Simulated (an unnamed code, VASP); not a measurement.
**One calculation of Si, two programs**

Contents of INCAR:

```
SYSTEM = Si
ALGO = Fast
EDIFF = 1E-7
ENCUT = 520
GGA = PS
ISIF = 2
ISMEAR = 0
LASPH = .TRUE.
LCHARG = .FALSE.
LREAL = .FALSE.
LWAVE = .FALSE.
NBANDS = 16
NELM = 60
PREC = Accurate
SIGMA = 0.03
```

File KPOINTS:

```
k-points
0
G
  10 10 10
  0 0 0
```

File POSCAR:

```
Si
1.0
   -3.9754961203      3.9754961203      1.9186812134
    3.9754961203     -3.9754961203      1.9186812134
    3.6655359916      3.6655359916     -1.9186812134
Si
4
Direct
    0.1787304307      0.1787304307      0.3574608614
    0.8212695693      0.8212695693      0.6425391386
    0.1787304307      0.8212695693      0.0000000000
    0.8212695693      0.1787304307      0.0000000000
```

Input for the unnamed code:

```yaml
crystal:
  lattice:
    - [-3.9754961203, 3.9754961203, 1.9186812134]
    - [3.9754961203, -3.9754961203, 1.9186812134]
    - [3.6655359916, 3.6655359916, -1.9186812134]
  atoms:
    - { symbol: Si, position: [0.1787304307, 0.1787304307, 0.3574608614] }
    - { symbol: Si, position: [0.8212695693, 0.8212695693, 0.6425391386] }
    - { symbol: Si, position: [0.1787304307, 0.8212695693, 0.0] }
    - { symbol: Si, position: [0.8212695693, 0.1787304307, 0.0] }
basis:
  ecutwfc: 420
kpoints:
  mp_grid: { grid: [10, 10, 10] }
hamiltonian:
  xc: pbesol
  pseudopotentials: { kind: paw, paw: { folder: soft_1 } }
scf:
  occupations: { method: gaussian, width: 0.03 }
output:
  forces: true
  stress: true
  eigenvalues: true
```

Change from the starting cell: engineering shear strain xy -0.0933, equal normal strain along x and y +0.1500.

Alike in both runs: task single point; functional PBEsol; k mesh 10 × 10 × 10; occupations gaussian, width 0.03 eV; no spin polarisation.

|  | VASP | unnamed code |
| --- | --- | --- |
| version | VASP 6.6.1 | unnamed code |
| potentials or method | VASP PAW PBE potentials, release 64 (Si) | scalar-relativistic, plane waves, PAW |
| plane-wave cutoff (eV) | 520 | 420 |
| valence electrons in the cell | 16 | 16 |

|  | VASP | unnamed code | unnamed code less VASP |
| --- | --- | --- | --- |
| gap on the k mesh at the Fermi level (eV) | none | none | - |
| pressure (GPa) | -11.7 | -11.7 | -0.05 |
| traceless stress, the component that is largest in VASP (GPa) | 7.83 | 7.78 | -0.043 |
| rms of the force components (eV/Å) | 0.258 | 0.254 | -0.0035 |

VASP's potentials were made for PBE, not for PBEsol, and the unnamed code warns of the same on its side. Atom by atom the forces differ by 0.004 eV/Å (rms over components). A gap of «none» marks a metal or a gap that the smearing closes.

Cost of the runs:

|  | unnamed code | VASP |
| --- | --- | --- |
| wall time | 11 s | not given |
| run on | 1 thread | 1 core |
| processor | Intel Xeon Platinum 8375C (Ice Lake) | virtual AMD Turin |
| launch command | `dft run input.yaml --threads 1 --pin off --max-ram 2048MiB --backend cpu --events-out ev --progress --plain --runs-dir out` | `mpirun -np 1 vasp_std > vasp.out` |

Each time is that of a single run on a shared host, so it is rough. A run may also have computed things that aren't shown. The unnamed code was a development build. These times show the scale of the cost.
